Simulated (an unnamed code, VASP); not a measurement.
One calculation of Ru, two programs

```xyz
4
Lattice="2.7212 0.0000 0.0000 0.0000 4.2960 0.0000 0.0000 0.0000 19.1421" Properties=species:S:1:pos:R:3 pbc="T T T"
Ru    0.0000    3.2220    8.1473
Ru    1.3606    1.0740    8.7856
Ru    1.3606    3.2220   10.3565
Ru    0.0000    1.0740   10.9948
```

Alike in both runs: functional PBE; k mesh 12 × 8 × 1; occupations fermi-dirac, width 0.1 eV; no spin polarisation.

The unnamed code relaxed the structure, and its values are those at the end. VASP's run is a single point on that final structure, the one shown.

```csv
,VASP,unnamed code
version,VASP 6.6.1,unnamed code
potentials or method,"VASP PAW PBE potentials, release 64 (Ru_pv), cutoff 520 eV","all-electron LAPW, scalar-relativistic"
```

|  | VASP | unnamed code | unnamed code less VASP |
| --- | --- | --- | --- |
| rms of the force components (eV/Å) | 0.007 | 0.001 | -0.0060 |

The unnamed code ran all-electron here, and VASP with PAW potentials.

Run times:

|  | unnamed code | VASP |
| --- | --- | --- |
| wall time | 235 s | not given |
| run on | 1 thread | 1 core |
| processor | Intel Xeon 6975P-C (Granite Rapids) | Intel Xeon 8259CL |
| launch command | `dft run input.yaml --threads 1 --pin off --max-ram 3584MiB --backend cpu --events-out ev --progress --plain --runs-dir out` | `mpirun -np 1 vasp_std > vasp.out` |

Each run was timed once on a shared host, so it is rough. The unnamed code's time covers its whole relaxation, of 2 steps. The unnamed code was a development build. These times show the scale of the cost.
